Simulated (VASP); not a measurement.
Set up this calculation in VASP 6.6.1, as the native input.

```yaml
Task: single point
Functional: PBE
Potentials_or_basis: VASP PAW PBE potentials, release 64 (Sm_3, F), 4f in core
Cutoff: 600 eV
k_mesh: 18 × 18 × 14
Occupations: gaussian, width 0.1 eV
Spin: no spin polarisation
Dipole_correction: no
Mended: yes
Further_INCAR_settings: ALGO = Normal; EDIFF = 1e-06; NBANDS = 16
```

The structure of SmF lies in POSCAR:

```
SmF
1.0
    3.3727514133      0.0000000000      0.0000000000
   -1.6863757066      2.9208884046      0.0000000000
    0.0000000000      0.0000000000      3.8535794799
Sm F
1 1
Direct
    0.6666666667      0.3333333333      0.5000000000
    0.0000000000      0.0000000000      0.0000000000
```

The cell was built from a structure type or drawn by symmetry, and may not be a known phase.

One way to write it, as run:

INCAR

```
  ALGO = Normal
  EDIFF = 1E-6
  ENCUT = 600
  GGA = PE
  GGA_COMPAT = False
  ISIF = 2
  ISMEAR = 0
  LASPH = True
  LCHARG = False
  LMAXMIX = 6
  LREAL = False
  LWAVE = False
  NBANDS = 16
  NELM = 200
  PREC = Accurate
  SIGMA = 0.1
```

KPOINTS

```
k-points
0
Gamma
  18 18 14
```

Potentials or basis: VASP PAW PBE potentials, release 64 (Sm_3, F), 4f in core.

Launch:

```console
$ cat potpaw_PBE.64/Sm_3/POTCAR potpaw_PBE.64/F/POTCAR > POTCAR
$ mpirun -np 1 vasp_std > vasp.out
```

It gave:

```
Pressure               : -0.1 GPa
Band gap on the k mesh : zero (bands 9 and 10 overlap by 1.84 eV)
```

Caveat: spin-orbit coupling is left out, which moves the levels of the heavy elements; the 4f electrons are frozen in the core, so they carry no moment and show no levels; the run has no spin polarisation.

It took 3.3 min on 1 thread of AMD EPYC 7R43 64-Core Processor (Zen 3) (shared host), peak memory 0.31 GiB.
